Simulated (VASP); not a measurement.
# Li (Fm-3m) in VASP: further runs

The runs below take Li through single point, with LDA.

All numbers are computed with VASP 6.6.1; they aren't measurements. Logs are shortened: lines on timing, memory, paths and dates and some standing lists are left out, and cuts for length are marked.

## (1) The cell of the first run

Symmetry: Fm-3m, No. 225, cubic system. Conventional cell: a = 3.943 Å, b = 3.943 Å, c = 3.943 Å, α = 90.00°, β = 90.00°, γ = 90.00°. Within 3.7 Å of Li (site symmetry m-3m) lie 12 Li at 2.79 Å.

This isn't the form of Li at room conditions, which is bcc.

## (2) Single point, LDA

File INCAR:

```
SYSTEM = Li
PREC = Accurate ; ENCUT = 750
EDIFF = 1E-6 ; ISMEAR = 0
SIGMA = 0.1 ; LREAL = .False.
LASPH = .True. ; NELM = 120
ALGO = Normal ; ISIF = 2
LWAVE = .False. ; LCHARG = .True.
LELF = .True. ; LVHAR = .True.
NBANDS = 8 ; GGA_COMPAT = .False.
```

File KPOINTS:

```
Automatic mesh
0
Gamma
  18 18 18
  0 0 0
```

File POSCAR:

```
Li
1.0
    0.0000000000      1.9714035652      1.9714035652
    1.9714035652      0.0000000000      1.9714035652
    1.9714035652      1.9714035652      0.0000000000
Li
1
Direct
    0.0000000000      0.0000000000      0.0000000000
```

Potentials or basis: VASP PAW LDA potentials, release 64 (Li_sv).

The run is started by

```bash
> cat potpaw_LDA.64/Li_sv/POTCAR > POTCAR
> mpirun -np 1 vasp_std > vasp.out
```

OUTCAR:

```text
SYSTEM = Li
   PREC = Accurate
   ENCUT = 750
   EDIFF = 1E-6
   ISMEAR = 0
   LREAL = .False.
   LASPH = .True.
   NELM = 120
   ISIF = 2

 ion  position               nearest neighbor table
   1  0.000  0.000  0.000-

  LATTYP: Found a face centered cubic cell.
 ALAT       =     3.9428071304

  Lattice vectors:

 A1 = (   0.0000000000,   1.9714035652,   1.9714035652)
 A2 = (   1.9714035652,   0.0000000000,   1.9714035652)
 A3 = (   1.9714035652,   1.9714035652,   0.0000000000)

Analysis of symmetry for initial positions (statically):
=====================================================================
 Subroutine PRICEL returns:
 Original cell was already a primitive cell.

 Routine SETGRP: Setting up the symmetry group for a
 face centered cubic supercell.

 Subroutine GETGRP returns: Found 48 space group operations
 (whereof 48 operations were pure point group operations)
 out of a pool of 48 trial point group operations.

The static configuration has the point symmetry O_h .

Analysis of symmetry for dynamics (positions and initial velocities):
=====================================================================
 Subroutine PRICEL returns:
 Original cell was already a primitive cell.

 Routine SETGRP: Setting up the symmetry group for a
 face centered cubic supercell.

 Subroutine GETGRP returns: Found 48 space group operations
 (whereof 48 operations were pure point group operations)
 out of a pool of 48 trial point group operations.

The dynamic configuration has the point symmetry O_h .

 Subroutine INISYM returns: Found 48 space group operations
 (whereof 48 operations are pure point group operations),
 and found     1 'primitive' translations

----------------------------------------------------------------------------------------

                                     Primitive cell

  volume of cell :      15.3235

  direct lattice vectors                    reciprocal lattice vectors
     0.000000000  1.971403565  1.971403565    -0.253626405  0.253626405  0.253626405
     1.971403565  0.000000000  1.971403565     0.253626405 -0.253626405  0.253626405
     1.971403565  1.971403565  0.000000000     0.253626405  0.253626405 -0.253626405

  length of vectors
     2.787985659  2.787985659  2.787985659     0.439293820  0.439293820  0.439293820

  position of ions in fractional coordinates (direct lattice)
     0.000000000  0.000000000  0.000000000

  ion indices of the primitive-cell ions
   primitive index   ion index
                 1           1

----------------------------------------------------------------------------------------

 KPOINTS: Automatic mesh

Automatic generation of k-mesh.
 Grid dimensions read from file:
 generate k-points for:   18   18   18

 Generating k-lattice:

  Cartesian coordinates                     Fractional coordinates (reciprocal lattice)
    -0.014090356  0.014090356  0.014090356     0.055555556  0.000000000  0.000000000
     0.014090356 -0.014090356  0.014090356     0.000000000  0.055555556  0.000000000
     0.014090356  0.014090356 -0.014090356     0.000000000  0.000000000  0.055555556

  Length of vectors
     0.024405212  0.024405212  0.024405212

  Shift w.r.t. Gamma in fractional coordinates (k-lattice)
     0.000000000  0.000000000  0.000000000

 Subroutine IBZKPT returns following result:
 ===========================================

 Found    195 irreducible k-points:

 Following reciprocal coordinates:
            Coordinates               Weight
  0.000000  0.000000  0.000000      1.000000
  0.055556  0.000000  0.000000      8.000000
  0.111111  0.000000  0.000000      8.000000
  0.166667  0.000000  0.000000      8.000000
  0.222222  0.000000  0.000000      8.000000
  0.277778  0.000000  0.000000      8.000000
[... 16 lines left out ...]
 -0.277778  0.055556  0.000000     24.000000
 -0.222222  0.055556  0.000000     24.000000
 [... further k-points ...]
   k-points           NKPTS =    195   k-points in BZ     NKDIM =    195   number of bands    NBANDS=      8
   number of dos      NEDOS =    301   number of ions     NIONS =      1
   total plane-waves  NPLWV =  21952
   dimension x,y,z NGX =    28 NGY =   28 NGZ =   28
   dimension x,y,z NGXF=    56 NGYF=   56 NGZF=   56
   ions per type =               1
   NGX,Y,Z   is equivalent  to a cutoff of  16.70, 16.70, 16.70 a.u.
   NGXF,Y,Z  is equivalent  to a cutoff of  33.39, 33.39, 33.39 a.u.
 SYSTEM =  Li
   PREC   = accura    normal or accurate (medium, high low for compatibility)
   ISTART =      0    job   : 0-new  1-cont  2-samecut
   ICHARG =      2    charge: 1-file 2-atom 10-const
   ISPIN  =      1    spin polarized calculation?
   LNONCOLLINEAR =      F non collinear calculations
   LSORBIT =      F    spin-orbit coupling
   LASPH  =      T    aspherical Exc in radial PAW
   ENCUT  =  750.0 eV  55.12 Ry    7.42 a.u.   6.23  6.23  6.23*2*pi/ulx,y,z
   NELM   =    120;   NELMIN=  2; NELMDL= -5     # of ELM steps
   EDIFF  = 0.1E-05   stopping-criterion for ELM
   LREAL  =      F    real-space projection
   EDIFFG = 0.1E-04   stopping-criterion for IOM
   NSW    =      0    number of steps for IOM
   IBRION =     -1    ionic relax: 0-MD 1-quasi-New 2-CG
   NFREE  =      0    steps in history (QN), initial steepest desc. (CG)
   ISIF   =      2    stress and relaxation
   ISYM   =      2    0-nonsym 1-usesym 2-fastsym
   POTIM  = 0.5000    time-step for ionic-motion
   TEBEG  =    0.0;   TEEND  =   0.0 temperature during run
   PSTRESS=    0.0 pullay stress
   NELECT =       3.0000    total number of electrons
   NUPDOWN=      -1.0000    fix difference up-down
   EMIN   =  10.00;   EMAX   =-10.00  energy-range for DOS
   EFERMI =   0.00;   METHOD = LEGACY
   ISMEAR =     0;   SIGMA  =   0.10  broadening in eV -4-tet -1-fermi 0-gaus
   EFERMI_NEDOS =   21; number of points for ismear=-14 and -15
   IALGO  =     38    algorithm
   IMIX   =      4    mixing-type and parameters
     AMIX     =   0.40;   BMIX     =  1.00
     AMIX_MAG =   1.60;   BMIX_MAG =  1.00
  volume/ion in A,a.u.               =      15.32       103.41
  Fermi-wavevector in a.u.,A,eV,Ry     =   0.950597  1.796368 12.294693  0.903634
  Thomas-Fermi vector in A             =   2.078988
   LORBIT       =      0    0 simple, 1 ext, 2 COOP (PROOUT), +10 PAW based schemes
   GGA     = CA    functional components
   LHFCALC =     F    Hartree Fock is set to
   AEXX    =    0.0000 exact exchange contribution
   IVDW    =     0    specifies the selected vdW correction
   LEPSILON=     F    determine dielectric tensor
   LRPA    =     F    only Hartree local field effects (RPA)
 non-spin polarized calculation
 Gauss-broadening in eV      SIGMA  =   0.10
  energy-cutoff  :      750.00
  volume of cell :       15.32
 maximum number of plane-waves:       726
 NGX is ok and might be reduce to    28

 number of electron       3.0000002 magnetization

 Free energy of the ion-electron system (eV)
  ---------------------------------------------------
  ext. energy  EPLUGINS =         0.00000000
  ---------------------------------------------------
  free energy    TOTEN  =        -2.00641842 eV

  energy without entropy =       -2.00497634  energy(sigma->0) =       -2.00569738

 E-fermi :   1.4837     XC(G=0):  -7.8889

 val. band max:        1.4436620895   @ k =   0.4444   0.2778   0.0000
 cond. band min:       1.4861715933   @ k =   0.5000   0.1111   0.0000
 fundamental gap:      0.0425095038
 Fermi energy:         1.4836853590

 k-point     1 :       0.0000    0.0000    0.0000
  band No.  band energies     occupation
      1     -43.7028      2.00000
      2      -2.3223      2.00000
      3      18.6818      0.00000
      4      18.6818      0.00000
      5      18.6818      0.00000
      6      23.3011      0.00000
      7      23.3011      0.00000
      8      23.3011      0.00000

 k-point     2 :       0.0556    0.0000    0.0000
  band No.  band energies     occupation
      1     -43.7010      2.00000
      2      -2.2639      2.00000
      3      17.9354      0.00000
      4      18.5216      0.00000
      5      18.5216      0.00000
      6      22.5824      0.00000
      7      23.5818      0.00000
      8      23.5818      0.00000

 k-point     3 :       0.1111    0.0000    0.0000
  band No.  band energies     occupation
      1     -43.6959      2.00000
      2      -2.0887      2.00000
      3      16.1810      0.00000
      4      18.1447      0.00000
      5      18.1447      0.00000
      6      22.4099      0.00000
      7      24.2546      0.00000
      8      24.2546      0.00000

 k-point     4 :       0.1667    0.0000    0.0000
  band No.  band energies     occupation
      1     -43.6882      2.00000
      2      -1.7964      2.00000
      3      14.1382      0.00000
      4      17.7146      0.00000
      5      17.7146      0.00000
      6      22.6670      0.00000
      7      24.7635      0.00000
      8      24.7635      0.00000

 k-point     5 :       0.2222    0.0000    0.0000
  band No.  band energies     occupation
      1     -43.6787      2.00000
      2      -1.3882      2.00000
      3      12.1150      0.00000
      4      17.3271      0.00000
      5      17.3271      0.00000
      6      23.0242      0.00000
      7      24.3125      0.00000
      8      24.3125      0.00000
[... 177 lines left out ...]
 k-point    22 :      -0.3333    0.0556    0.0000
  band No.  band energies     occupation
      1     -43.6554      2.00000
      2       0.0330      2.00000
      3       7.9998      0.00000
      4      15.8034      0.00000
      5      17.1727      0.00000
      6      21.2589      0.00000
      7      22.0146      0.00000
      8      24.7006      0.00000

 k-point    23 :      -0.2778    0.0556    0.0000
  band No.  band energies     occupation
      1     -43.6643      2.00000
      2      -0.6143      2.00000
      3       9.6375      0.00000
      4      15.8830      0.00000
      5      17.5595      0.00000
      6      21.9874      0.00000
      7      22.6141      0.00000
      8      24.6752      0.00000

 k-point    24 :      -0.2222    0.0556    0.0000
  band No.  band energies     occupation
      1     -43.6742      2.00000
      2      -1.1718      2.00000
      3      11.4712      0.00000
      4      16.0963      0.00000
      5      17.9558      0.00000
      6      22.6300      0.00000
      7      23.4262      0.00000
      8      24.2893      0.00000

 [... further k-points ...]

------------------------ aborting loop because EDIFF is reached ----------------------------------------

  FORCE on cell =-STRESS in cart. coord.  units (eV):
  Direction    XX          YY          ZZ          XY          YZ          ZX
  --------------------------------------------------------------------------------------
  -------------------------------------------------------------------------------------
  Total        0.4125996      0.4125996      0.4125996      0.0000000      0.0000000     -0.0000000
  in kB       43.1402634     43.1402634     43.1402634      0.0000000      0.0000000     -0.0000000
  external PRESSURE =      43.1402634 kB  Pullay stress =       0.0000000 kB

 VOLUME and BASIS-vectors are now :
 -----------------------------------------------------------------------------
  energy-cutoff  :      750.00
  volume of cell :       15.32
      direct lattice vectors                 reciprocal lattice vectors
     0.000000000  1.971403565  1.971403565    -0.253626405  0.253626405  0.253626405
     1.971403565  0.000000000  1.971403565     0.253626405 -0.253626405  0.253626405
     1.971403565  1.971403565  0.000000000     0.253626405  0.253626405 -0.253626405

 POSITION                                       TOTAL-FORCE (eV/Angst)
 -----------------------------------------------------------------------------------
      0.00000      0.00000      0.00000        -0.000000      0.000000     -0.000000
 -----------------------------------------------------------------------------------
    total drift:                               -0.000000     -0.000000     -0.000000

  FREE ENERGIE OF THE ION-ELECTRON SYSTEM (eV)
  ---------------------------------------------------
  free  energy   TOTEN  =        -2.0064184234 eV

  energy  without entropy=       -2.0049763430  energy(sigma->0) =       -2.00569738
```

Run time: 25 s. Hardware: 1 thread of Intel Xeon (Emerald Rapids), shared host; peak memory 0.15 GiB.

What came out:

| Item | Value |
| --- | --- |
| Free energy | -2.0064 eV |
| Pressure | 4.3 GPa |
| Band gap on the k mesh | zero (an odd number of electrons rules out a gap without spin polarisation) |

Levels at points of the mesh, in eV from the Fermi level:
```csv
k point,band 1,band 2,band 3,band 4,band 5,band 6,band 7
"(0.00, 0.00, 0.00)",-45.19,-3.81,17.20,17.20,17.20,21.82,21.82
"(0.50, 0.00, 0.00)",-45.13,-0.17,4.02,15.11,15.11,19.82,19.82
"(0.50, 0.50, 0.00)",-45.11,1.71,5.88,10.03,10.03,12.68,19.44
```

Caveat: the cell stands under pressure.

[end of part 1 of 2]

The gap in the log of VASP goes by the Fermi energy; the results here count the filled bands.